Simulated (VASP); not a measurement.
Crystal: Ga2Te2O.

```
CELL_PARAMETERS angstrom
3.79446 0.00000 0.00000
0.00000 3.79446 0.00000
0.00000 0.00000 7.79547
ATOMIC_POSITIONS crystal
Ga 0.50000 0.50000 0.79663
Ga 0.50000 0.50000 0.20337
Te 0.00000 0.00000 0.83252
Te 0.00000 0.00000 0.16748
O 0.50000 0.50000 0.50000
```

The cell was generated, and may not be a known phase.

| Property | Result |
| --- | --- |
| Program | VASP 6.6.1 |
| Task | relaxation of cell and atoms |
| Functional | PBE |
| Potentials or basis | VASP PAW PBE potentials, release 64 (Ga_d, Te, O) |
| Cutoff | 600 eV |
| k mesh | 3 × 3 × 2 |
| Occupations | gaussian, width 0.15 eV |
| Spin | no spin polarisation |

At the start: pressure 9.4 GPa; volume 22.45 Å³/atom.

Question: How do energy, volume and symmetry change on relaxing?

Answer: Over 19 steps the energy falls by 723.1 meV/atom and the volume is 24.46 Å³/atom (+9.0 %); space group P4/mmm (No. 123, to 0.1 Å) before and after.

The path:
```csv
step,energy change (eV),largest force (eV/Å),pressure (GPa),volume (Å³)
1,0.0000,3.0632,9.41,112.24
2,-2.4667,2.3149,-4.41,134.25
3,-2.6913,2.0532,-5.77,141.32
4,-2.3486,6.4582,8.78,128.35
5,-3.3905,0.3196,-1.62,134.69
6,-3.3934,0.4594,-1.38,134.46
7,-3.3940,0.5480,-1.23,134.32
8,-3.4480,0.5244,-0.58,130.67
9,-3.4896,1.1567,1.36,123.63
10,-3.5075,1.0854,1.28,122.80
11,-3.5394,0.8933,1.13,120.35
12,-3.5424,0.8137,1.11,119.27
13,-3.5674,0.5592,0.76,119.82
14,-3.6046,0.1242,-0.15,121.46
15,-3.6057,0.2492,-0.32,121.79
16,-3.6136,0.1369,0.19,121.70
17,-3.6137,0.1573,0.25,121.69
18,-3.6148,0.0906,0.14,121.96
19,-3.6154,0.0297,-0.01,122.32
```

Final structure:
```
Ga Te O
1.0
     4.35333    0.00000    0.00000
     0.00000    4.35333    0.00000
     0.00000    0.00000    6.45463
Ga Te O
2 2 1
Direct
  0.50000 0.50000 0.78389
  0.50000 0.50000 0.21611
  0.00000 0.00000 0.79365
  0.00000 0.00000 0.20635
  0.50000 0.50000 0.50000
```

Caveat: the k points lie up to 0.49 Å⁻¹ apart in the final cell; a cell axis changed by over 15 % at a fixed basis, so the end point is rough.

Timing: the PBE cell relaxation behind this (5 atoms in its input) took 9.4 min of wall time on one MPI rank of Intel Xeon (Emerald Rapids). The command was `mpirun -np 1 vasp_std > vasp.out`. The host was shared with other jobs.
